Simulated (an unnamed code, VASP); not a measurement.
# Two plane-wave programs on MgI2

```
Mg I
1.0
     8.40325   -0.01676    0.00000
    -2.10821    3.65508    0.00000
     0.00000    0.00000   30.45257
Mg I
2 4
Direct
  0.99995 0.00001 0.29556
  0.49981 0.99911 0.29548
  0.16698 0.66706 0.24057
  0.66707 0.66667 0.24063
  0.33309 0.33304 0.35045
  0.83309 0.33411 0.35055
```

Change from the starting cell: cell x2, atoms moved at random (sigma 0.15 Å) and cell strained at random (1.5 %), then relaxed without symmetry.

Alike in both runs: functional PBE; k mesh 4 × 4 × 1; occupations gaussian, width 0.1 eV; no spin polarisation.

The unnamed code relaxed the structure, and its values are those at the end. VASP's run is a single point on that final structure, the one shown.

|  | VASP | unnamed code |
| --- | --- | --- |
| version | VASP 6.6.1 | unnamed code |
| potentials or method | VASP PAW PBE potentials, release 64 (Mg, I) | scalar-relativistic, plane waves, PAW |
| plane-wave cutoff (eV) | 520 | 420 |
| valence electrons in the cell | 32 | 88 |

The unnamed code gave:

```
gap on the k mesh at the Fermi level (eV) : 3.64
least direct gap on the mesh (eV)         : 3.64
rms of the force components (eV/Å)        : 0.005
```

Problem. Estimate VASP's values.

Solution. gap on the k mesh at the Fermi level (eV): 3.62; least direct gap on the mesh (eV): 3.62; rms of the force components (eV/Å): 0.009.

VASP's potentials hold 32 valence electrons a cell and the unnamed code's 88, so a difference there can come from the potentials and not from the codes.

The k mesh is coarse, so the values compare programs but aren't converged. Neither program's run includes spin-orbit coupling.

How long it took:

- unnamed code: 249 s of wall time on 1 thread of an Arm Neoverse V2, started by `dft run input.yaml --threads 1 --pin off --max-ram 2560MiB --backend cpu --events-out ev --progress --plain --runs-dir out`.

Each run was timed once on a shared host, so it is rough. The unnamed code's time covers its whole relaxation, of 5 steps. The unnamed code was a development build.
